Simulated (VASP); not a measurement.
# AlGa15N16 (a cell with a defect) in VASP: relaxation of the atoms with PBE

Aim: the relaxation of the atoms of AlGa15N16 (a cell with a defect) with PBE.

Program: VASP 6.6.1. These are calculated values, not measurements. Logs are shortened: lines on timing, memory, paths and dates and some standing lists are left out, and cuts for length are marked.

### Step 1. The cell of the first run

The cell holds a defect, 32 atoms: a = 7.878 Å, b = 7.878 Å, c = 7.878 Å, α = 109.47°, β = 109.47°, γ = 109.47°.

### Step 2. Relaxation of the atoms, PBE

INCAR

```
PREC     = Accurate       # precision mode
ENCUT    = 520            # plane-wave cutoff, eV
EDIFF    = 1E-7           # SCF threshold, eV
ISMEAR   = 0              # smearing method
SIGMA    = 0.01           # smearing width, eV
LREAL    = Auto         
LASPH    = True           # aspherical terms in the spheres
NELM     = 60             # most SCF steps
ALGO     = Normal         # electronic algorithm
ISIF     = 2              # what is computed and relaxed
LWAVE    = False          # write WAVECAR
LCHARG   = False          # write CHGCAR
GGA      = PE             # functional
IBRION   = 2              # ionic algorithm
NSW      = 65             # ionic steps
EDIFFG   = -0.025         # ionic threshold
KPAR     = 2
```

KPOINTS

```
Automatic mesh
0
Gamma
  2 2 2
  0.5 0.5 0.5
```

POSCAR

```
AlGa15N16
1.0
    4.5484769843      4.5484769843     -4.5484769843
   -4.5484769843     -4.5484769843     -4.5484769843
   -4.5484769843      4.5484769843      4.5484769843
Al Ga N
1 15 16
Direct
    0.2500000000      0.0000000000      0.7500000000
    0.5000000000      0.7500000000      0.7500000000
    0.7500000000      0.5000000000      0.7500000000
    0.7500000000      0.0000000000      0.2500000000
    0.0000000000      1.0000000000      0.0000000000
    0.2500000000      0.7500000000      0.0000000000
    0.5000000000      0.5000000000      0.0000000000
    0.7500000000      0.2500000000      0.0000000000
    0.0000000000      0.2500000000      0.7500000000
    0.5000000000      0.0000000000      0.5000000000
    0.7500000000      0.7500000000      0.5000000000
    0.0000000000      0.7500000000      0.2500000000
    0.2500000000      0.5000000000      0.2500000000
    0.5000000000      0.2500000000      0.2500000000
    0.0000000000      0.5000000000      0.5000000000
    0.2500000000      0.2500000000      0.5000000000
    0.2500000000      0.0000000000      0.0000000000
    0.5000000000      0.7500000000      0.0000000000
    0.7500000000      0.5000000000      0.0000000000
    0.7500000000      0.0000000000      0.5000000000
    0.0000000000      0.0000000000      0.2500000000
    0.2500000000      0.7500000000      0.2500000000
    0.5000000000      0.5000000000      0.2500000000
    0.7500000000      0.2500000000      0.2500000000
    0.0000000000      0.2500000000      0.0000000000
    0.5000000000      0.0000000000      0.7500000000
    0.7500000000      0.7500000000      0.7500000000
    0.0000000000      0.7500000000      0.5000000000
    0.2500000000      0.5000000000      0.5000000000
    0.5000000000      0.2500000000      0.5000000000
    0.0000000000      0.5000000000      0.7500000000
    0.2500000000      0.2500000000      0.7500000000
```

Potentials or basis: VASP PAW PBE potentials, release 64 (Al, Ga_d, N).

The run is started by

```sh
cat potpaw_PBE.64/Al/POTCAR potpaw_PBE.64/Ga_d/POTCAR potpaw_PBE.64/N/POTCAR > POTCAR
mpirun -np 4 vasp_std > vasp.out
```

OUTCAR:

```text
PREC = Accurate
   ENCUT = 520
   EDIFF = 1E-7
   ISMEAR = 0
   LREAL = Auto
   LASPH = True
   NELM = 60
   ISIF = 2
   GGA = PE
   IBRION = 2
   NSW = 65
   EDIFFG = -0.025

 ion  position               nearest neighbor table
   1  0.250  0.000  0.750-  17 1.97  26 1.97  28 1.97  32 1.97
   2  0.500  0.750  0.750-  18 1.97  26 1.97  27 1.97  29 1.97
   3  0.750  0.500  0.750-  19 1.97  27 1.97  30 1.97  31 1.97
   4  0.750  0.000  0.250-  18 1.97  20 1.97  21 1.97  24 1.97
   5  0.000  0.000  0.000-  17 1.97  21 1.97  25 1.97  27 1.97
   6  0.250  0.750  0.000-  17 1.97  18 1.97  22 1.97  31 1.97
[... 24 lines left out ...]
  31  0.000  0.500  0.750-   3 1.97   6 1.97   9 1.97  15 1.97
  32  0.250  0.250  0.750-   1 1.97   7 1.97   9 1.97  16 1.97

  LATTYP: Found a body centered cubic cell.
 ALAT       =     9.0969539686

  Lattice vectors:

 A1 = (   4.5484769843,   4.5484769843,  -4.5484769843)
 A2 = (  -4.5484769843,  -4.5484769843,  -4.5484769843)
 A3 = (  -4.5484769843,   4.5484769843,   4.5484769843)

Analysis of symmetry for initial positions (statically):
=====================================================================
 Subroutine PRICEL returns:
 Original cell was already a primitive cell.

 Routine SETGRP: Setting up the symmetry group for a
 body centered cubic supercell.

 Subroutine GETGRP returns: Found 24 space group operations
 (whereof  2 operations were pure point group operations)
 out of a pool of 48 trial point group operations.

The static configuration has the point symmetry C_1h.
 The point group associated with its full space group is T_d .

Analysis of symmetry for dynamics (positions and initial velocities):
=====================================================================
 Subroutine PRICEL returns:
 Original cell was already a primitive cell.

 Routine SETGRP: Setting up the symmetry group for a
 body centered cubic supercell.

 Subroutine GETGRP returns: Found 24 space group operations
 (whereof  2 operations were pure point group operations)
 out of a pool of 48 trial point group operations.

The dynamic configuration has the point symmetry C_1h.
 The point group associated with its full space group is T_d .

 Subroutine INISYM returns: Found 24 space group operations
 (whereof  2 operations are pure point group operations),
 and found     1 'primitive' translations

----------------------------------------------------------------------------------------

                                     Primitive cell
[... 144 lines left out ...]
   EFERMI_NEDOS =   21; number of points for ismear=-14 and -15
   IALGO  =     38    algorithm
   IMIX   =      4    mixing-type and parameters
     AMIX     =   0.40;   BMIX     =  1.00
     AMIX_MAG =   1.60;   BMIX_MAG =  1.00
  volume/ion in A,a.u.               =      11.76        79.38
  Fermi-wavevector in a.u.,A,eV,Ry     =   1.479803  2.796421 29.794249  2.189816
  Thomas-Fermi vector in A             =   2.593915
   LORBIT       =      0    0 simple, 1 ext, 2 COOP (PROOUT), +10 PAW based schemes
   GGA     = PE    functional components
   LHFCALC =     F    Hartree Fock is set to
   AEXX    =    0.0000 exact exchange contribution
   IVDW    =     0    specifies the selected vdW correction
   LEPSILON=     F    determine dielectric tensor
   LRPA    =     F    only Hartree local field effects (RPA)
 conjugate gradient relaxation of ions
 non-spin polarized calculation
 Gauss-broadening in eV      SIGMA  =   0.01
  energy-cutoff  :      520.00
  volume of cell :      376.41
 maximum number of plane-waves:     10168
 NGX is ok and might be reduce to    60

--------------------------------------- Ionic step        1  -------------------------------------------

 number of electron     278.0000312 magnetization

 Free energy of the ion-electron system (eV)
  ---------------------------------------------------
  ext. energy  EPLUGINS =         0.00000000
  ---------------------------------------------------
  free energy    TOTEN  =      -197.05376976 eV

  energy without entropy =     -197.05376976  energy(sigma->0) =     -197.05376976

------------------------ aborting loop because EDIFF is reached ----------------------------------------

  FORCE on cell =-STRESS in cart. coord.  units (eV):
  Direction    XX          YY          ZZ          XY          YZ          ZX
  --------------------------------------------------------------------------------------
  -------------------------------------------------------------------------------------
  Total       -2.0997782     -2.0997782     -2.0997782     -0.0000000      0.0000000      0.0000000
  in kB       -8.9377047     -8.9377047     -8.9377047     -0.0000000      0.0000000      0.0000000
  external PRESSURE =      -8.9377047 kB  Pullay stress =       0.0000000 kB
[... 317 lines left out ...]
--------------------------------------- Ionic step        6  -------------------------------------------

 number of electron     278.0000256 magnetization

 Free energy of the ion-electron system (eV)
  ---------------------------------------------------
  ext. energy  EPLUGINS =         0.00000000
  ---------------------------------------------------
  free energy    TOTEN  =      -197.16210941 eV

  energy without entropy =     -197.16210941  energy(sigma->0) =     -197.16210941

 E-fermi :   4.5823     XC(G=0): -11.4520

 val. band max:        4.5335125670   @ k =   0.2500   0.2500   0.2500
 cond. band min:       8.1238771719   @ k =  -0.2500   0.2500   0.2500
 fundamental gap:      3.5903646049
 Fermi energy:         4.5823488314

 k-point     1 :       0.2500    0.2500    0.2500
  band No.  band energies     occupation
      1     -10.1437      2.00000
      2     -10.1437      2.00000
      3     -10.1437      2.00000
      4     -10.1120      2.00000
      5      -9.7665      2.00000
      6      -9.7665      2.00000
[... 143 lines left out ...]
    150      10.3122      0.00000
    151      10.3122      0.00000

 k-point     2 :      -0.2500    0.2500    0.2500
  band No.  band energies     occupation
      1     -10.4279      2.00000
      2      -9.9606      2.00000
      3      -9.9337      2.00000
      4      -9.9337      2.00000
      5      -9.9256      2.00000
      6      -9.8258      2.00000
[... 143 lines left out ...]
    150      10.2958      0.00000
    151      10.5472      0.00000
 [bands above 151 left out]

------------------------ aborting loop because EDIFF is reached ----------------------------------------

  FORCE on cell =-STRESS in cart. coord.  units (eV):
  Direction    XX          YY          ZZ          XY          YZ          ZX
  --------------------------------------------------------------------------------------
  -------------------------------------------------------------------------------------
  Total       -2.2227299     -2.2227299     -2.2227299     -0.0000000     -0.0000000     -0.0000000
  in kB       -9.4610488     -9.4610488     -9.4610488     -0.0000000     -0.0000000     -0.0000000
  external PRESSURE =      -9.4610488 kB  Pullay stress =       0.0000000 kB
[... 47 lines left out ...]
  FREE ENERGIE OF THE ION-ELECTRON SYSTEM (eV)
  ---------------------------------------------------
  free  energy   TOTEN  =      -197.1621094101 eV

  energy  without entropy=     -197.1621094101  energy(sigma->0) =     -197.16210941

 reached required accuracy - stopping structural energy minimisation
```

CONTCAR:

```text
AlGa15N16
   1.00000000000000
     4.5484769842999997    4.5484769842999997   -4.5484769842999997
    -4.5484769842999997   -4.5484769842999997   -4.5484769842999997
    -4.5484769842999997    4.5484769842999997    4.5484769842999997
  Al              Ga              N
     1    15    16
Direct
     0.2500000000000000    0.0000000000000000    0.7500000000000000
     0.4994271834389797    0.7509623309623759    0.7500000000000000
     0.7500000000000000    0.5000000000000000    0.7500000000000000
     0.7500000000000000    0.0000000000000000    0.2500000000000000
     0.0009623309623759    1.0000000000000000    0.9994271834389797
     0.2500000000000000    0.7509623309623759    0.9994271834389797
[... 24 lines left out ...]
     0.0003091928275732    0.4996083339286227    0.7500000000000000
     0.2500000000000000    0.2429634912510763    0.7500000000000000

  0.00000000E+00  0.00000000E+00  0.00000000E+00
  0.00000000E+00  0.00000000E+00  0.00000000E+00
  0.00000000E+00  0.00000000E+00  0.00000000E+00
  0.00000000E+00  0.00000000E+00  0.00000000E+00
  0.00000000E+00  0.00000000E+00  0.00000000E+00
  0.00000000E+00  0.00000000E+00  0.00000000E+00
[... 24 lines left out ...]
  0.00000000E+00  0.00000000E+00  0.00000000E+00
  0.00000000E+00  0.00000000E+00  0.00000000E+00
```

It took 6 min on 4 MPI ranks of Intel Xeon 6975P-C (Granite Rapids), shared host; peak memory 0.39 GiB.

What came out:

```yaml
Free_energy: -197.1621 eV
Energy_gained_by_relaxing: 3.4 meV/atom
Ionic_steps: 6
Pressure_after_relaxing: -0.9 GPa
Largest_force_after_relaxing: 0.011 eV/Å
Band_gap_on_the_k_mesh: 3.59 eV
```

Forces in eV/Å, atoms in the order of the input:
```
Al   0.000  0.000  0.000
Ga   0.001  0.001  0.005
Ga   0.000  0.000  0.000
Ga   0.000  0.000  0.000
Ga  -0.001 -0.005  0.001
Ga   0.005  0.001  0.001
Ga  -0.001  0.005 -0.001
Ga  -0.005  0.001 -0.001
Ga  -0.001 -0.001  0.005
Ga   0.001 -0.005 -0.001
Ga  -0.005 -0.001  0.001
Ga   0.001 -0.001 -0.005
Ga   0.000  0.000  0.000
Ga  -0.001  0.001 -0.005
Ga   0.001  0.005  0.001
Ga   0.005 -0.001 -0.001
N    0.000  0.000  0.000
N    0.003  0.010  0.003
N   -0.003  0.003 -0.010
N   -0.003 -0.010  0.003
N    0.003 -0.010 -0.003
N    0.010 -0.003 -0.003
N   -0.010  0.003 -0.003
N   -0.003  0.010 -0.003
N   -0.010 -0.003  0.003
N    0.000  0.000  0.000
N   -0.003 -0.003  0.010
N    0.000  0.000  0.000
N    0.010  0.003  0.003
N    0.003 -0.003 -0.010
N    0.003  0.003  0.010
N    0.000  0.000  0.000
```

Step by step:
```tsv
step	energy change (eV)	largest force (eV/Å)	pressure (GPa)
1	0.0000	0.9423	-0.89
2	-0.0953	0.1694	-0.94
3	-0.0959	0.1843	-0.94
4	-0.1075	0.0407	-0.95
5	-0.1076	0.0416	-0.95
6	-0.1083	0.0108	-0.95
```

Final structure:
```xyz
32
Lattice="4.5485 4.5485 -4.5485 -4.5485 -4.5485 -4.5485 -4.5485 4.5485 4.5485" Properties=species:S:1:pos:R:3 pbc="T T T"
Al   -2.2742    4.5485    2.2742
Ga   -4.5555    2.2673   -2.2760
Ga   -2.2742    4.5485   -2.2742
Ga    2.2742    4.5485   -2.2742
Ga   -9.0900    0.0018   -0.0070
Ga   -6.8245    2.2673   -0.0070
Ga   -4.5415    4.5467    0.0070
Ga   -2.2725    6.8157    0.0070
Ga   -4.5415    2.2812    2.2725
Ga   -4.5555    0.0018   -4.5415
Ga   -2.2725    2.2812   -4.5555
Ga   -4.5555   -2.2673   -2.2725
Ga   -2.2742    0.0000   -2.2742
Ga    0.0070    2.2673   -2.2725
Ga   -4.5555   -0.0018   -0.0070
Ga   -2.2760    2.2812    0.0070
N    -3.3794    5.6536    3.3794
N    -5.6824    3.4117   -1.1339
N     1.1339    1.1403   -5.6860
N     1.1339    5.6852   -1.1339
N    -1.1339    1.1367    1.1339
N    -3.4110   -1.1403   -3.4145
N    -1.1375    1.1403   -3.4145
N     1.1339    3.4117   -3.4145
N    -1.1375    7.9566   -1.1339
N    -1.1691    5.6536    1.1691
N    -3.4145    3.4082   -3.4110
N    -5.7176   -1.1051   -1.1691
N    -3.4110    1.1403   -1.1339
N    -1.1339    3.4082   -1.1375
N    -5.6824    1.1403    1.1375
N    -3.3794    3.4434    1.1691
```

Levels at points of the mesh, in eV from the valence-band top:
| k point | band 135 | band 136 | band 137 | band 138 | band 139 | band 140 | band 141 | band 142 | band 143 | band 144 |
| --- | --- | --- | --- | --- | --- | --- | --- | --- | --- | --- |
| (0.25, 0.25, 0.25) | -0.02 | -0.02 | 0.00 | 0.00 | 0.00 | 4.37 | 4.37 | 4.37 | 4.52 | 5.65 |
